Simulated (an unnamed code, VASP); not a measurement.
**InGa2P3: VASP beside the unnamed code**

The input INCAR:

```
  PREC = Accurate
  ENCUT = 600
  EDIFF = 1E-7
  ISMEAR = 0
  SIGMA = 0.1
  LREAL = False
  LASPH = True
  NELM = 100
  ALGO = Normal
  ISIF = 3
  LWAVE = False
  LCHARG = False
  GGA = PE
  IBRION = 2
  NSW = 90
  EDIFFG = -0.04
```

File KPOINTS:

```
regular mesh
0
Gamma
  6 6 6
```

Contents of POSCAR:

```
InGa2P3
1.0
   -1.9337037100      1.9337037100      8.2040100200
    1.9337037100     -1.9337037100      8.2040100200
    1.9337037100      1.9337037100     -8.2040100200
In Ga P
1 2 3
Direct
    0.5000000000      0.5000000000      0.0000000000
    0.8333333300      0.8333333300      0.0000000000
    0.1666666700      0.1666666700      0.0000000000
    0.0000000000      0.0000000000      0.0000000000
    0.6666666700      0.6666666700      0.0000000000
    0.3333333300      0.3333333300      0.0000000000
```

Input for the unnamed code:

```yaml
crystal:
  lattice:
    - [-1.93370371, 1.93370371, 8.20401002]
    - [1.93370371, -1.93370371, 8.20401002]
    - [1.93370371, 1.93370371, -8.20401002]
  atoms:
    - { symbol: In, position: [0.5, 0.5, 0.0] }
    - { symbol: Ga, position: [0.83333333, 0.83333333, 0.0] }
    - { symbol: Ga, position: [0.16666667, 0.16666667, 0.0] }
    - { symbol: P, position: [0.0, 0.0, 0.0] }
    - { symbol: P, position: [0.66666667, 0.66666667, 0.0] }
    - { symbol: P, position: [0.33333333, 0.33333333, 0.0] }
basis:
  ecutwfc: 420
kpoints:
  mp_grid: { grid: [6, 6, 6] }
hamiltonian:
  xc: pbe
scf:
  occupations: { method: gaussian, width: 0.1 }
  lower_state_search: "off"
output:
  forces: true
  stress: true
  eigenvalues: true
relax:
  adjacent_minimum: "off"
  f_tol: 0.04
  max_steps: 70
  cell: { stress_tol: 0.4 }
```

Alike in both runs: task relaxation of cell and atoms; functional PBE; k mesh 6 × 6 × 6; occupations gaussian, width 0.1 eV; no spin polarisation.

|  | VASP | unnamed code |
| --- | --- | --- |
| version | VASP 6.6.1 | unnamed code |
| potentials or method | VASP PAW PBE potentials, release 64 (In_d, Ga_d, P) | scalar-relativistic, plane waves, PAW |
| plane-wave cutoff (eV) | 600 | 420 |
| valence electrons in the cell | 54 | 54 |

VASP gave:

| Item | Value |
| --- | --- |
| gap on the k mesh at the Fermi level, each at its own relaxed structure (eV) | none |
| relaxed volume (Å³/atom) | 18.71 |
| relaxed length of the cell vector where the two differ most in proportion (Å) | 8.356 |

What did the unnamed code give for the same quantities?

gap on the k mesh at the Fermi level, each at its own relaxed structure (eV): none; relaxed volume (Å³/atom): 18.65; relaxed length of the cell vector where the two differ most in proportion (Å): 8.358.

A gap of «none» marks a metal or a gap that the smearing closes.

The k mesh is coarse, so the values compare programs but aren't converged.

Cost of the runs:

- unnamed code: 60 s of wall time on 1 thread of an Intel Xeon at 2.7 GHz, started by `dft run input.yaml --threads 1 --pin off --max-ram 2560MiB --backend cpu --events-out ev --progress --plain --runs-dir out`.

Each run was timed once on a shared host, so it is rough. The unnamed code's time covers its whole relaxation, of 5 steps. The unnamed code was a development build. These times show the scale of the cost.
